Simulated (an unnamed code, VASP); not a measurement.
## Two plane-wave programs on AlN

File INCAR:

```
  PREC = Accurate
  ENCUT = 520
  EDIFF = 1E-7
  ISMEAR = 0
  SIGMA = 0.05
  LREAL = F
  LASPH = T
  NELM = 80
  ALGO = Normal
  ISIF = 2
  LWAVE = F
  LCHARG = F
  GGA = PE
  NBANDS = 26
```

The input KPOINTS:

```
Automatic mesh
0
Gamma
  8 8 8
```

Contents of POSCAR:

```
AlN
1.0
   -3.1302395627      0.0000000000      0.0000000000
    0.0000000000      5.4217339625      0.0000000000
    1.5651197814     -2.7108669813     -5.0179796546
Al N
4 4
Direct
    1.0374713653      0.3324689746      0.9982712825
    0.5374713653      0.8324689746      0.9982712825
    0.2107999172      0.9158023079      0.4982712825
    0.7107999172      0.4158023079      0.4982712825
    0.7744452580      0.1416976921      0.6167287175
    0.2744452580      0.6416976921      0.6167287175
    0.0922834595      0.7250310254      0.1167287175
    0.5922834595      0.2250310254      0.1167287175
```

Input for the unnamed code:

```yaml
crystal:
  lattice:
    - [-3.1302395627, 0.0, 0.0]
    - [0.0, 5.4217339625, 0.0]
    - [1.5651197814, -2.7108669813, -5.0179796546]
  atoms:
    - { symbol: Al, position: [1.0374713653, 0.3324689746, 0.9982712825] }
    - { symbol: Al, position: [0.5374713653, 0.8324689746, 0.9982712825] }
    - { symbol: Al, position: [0.2107999172, 0.9158023079, 0.4982712825] }
    - { symbol: Al, position: [0.7107999172, 0.4158023079, 0.4982712825] }
    - { symbol: "N", position: [0.774445258, 0.1416976921, 0.6167287175] }
    - { symbol: "N", position: [0.274445258, 0.6416976921, 0.6167287175] }
    - { symbol: "N", position: [0.0922834595, 0.7250310254, 0.1167287175] }
    - { symbol: "N", position: [0.5922834595, 0.2250310254, 0.1167287175] }
basis:
  ecutwfc: 420
kpoints:
  mp_grid: { grid: [8, 8, 8] }
hamiltonian:
  xc: pbe
scf:
  occupations: { method: gaussian, width: 0.05 }
output:
  forces: true
  stress: true
  eigenvalues: true
```

Change from the starting cell: mode 4 (236.4 1/cm) frozen in, largest displacement -0.120 Å.

Alike in both runs: task single point; functional PBE; k mesh 8 × 8 × 8; occupations gaussian, width 0.05 eV; no spin polarisation.

```csv
,VASP,unnamed code
version,VASP 6.6.1,unnamed code
potentials or method,"VASP PAW PBE potentials, release 64 (Al, N)","scalar-relativistic, plane waves, PAW"
plane-wave cutoff (eV),520,420
valence electrons in the cell,32,32
```

The unnamed code gave:

| Item | Value |
| --- | --- |
| gap on the k mesh at the Fermi level (eV) | 3.87 |
| least direct gap on the mesh (eV) | 3.87 |
| pressure (GPa) | -0.3 |
| traceless stress, the component that is largest in VASP (GPa) | -0.91 |
| rms of the force components (eV/Å) | 0.304 |

Which values does VASP return?

gap on the k mesh at the Fermi level (eV): 3.88; least direct gap on the mesh (eV): 3.88; pressure (GPa): -0.6; traceless stress, the component that is largest in VASP (GPa): -0.93; rms of the force components (eV/Å): 0.305.

Atom by atom the forces differ by 0.001 eV/Å (rms over components). With one functional, cell and mesh, what is left measures potentials, basis and numerics.

Time and hardware:

- unnamed code: 10 s of wall time on 2 threads of an AMD EPYC 7R43 (Zen 3), started by `dft run input.yaml --threads 2 --pin off --max-ram 5120MiB --backend cpu --events-out ev --progress --plain --runs-dir out`.

Each run was timed once on a host shared with other jobs, which can slow it. A run may also have computed things that aren't shown. The unnamed code was a development build. These times show the scale of the cost.
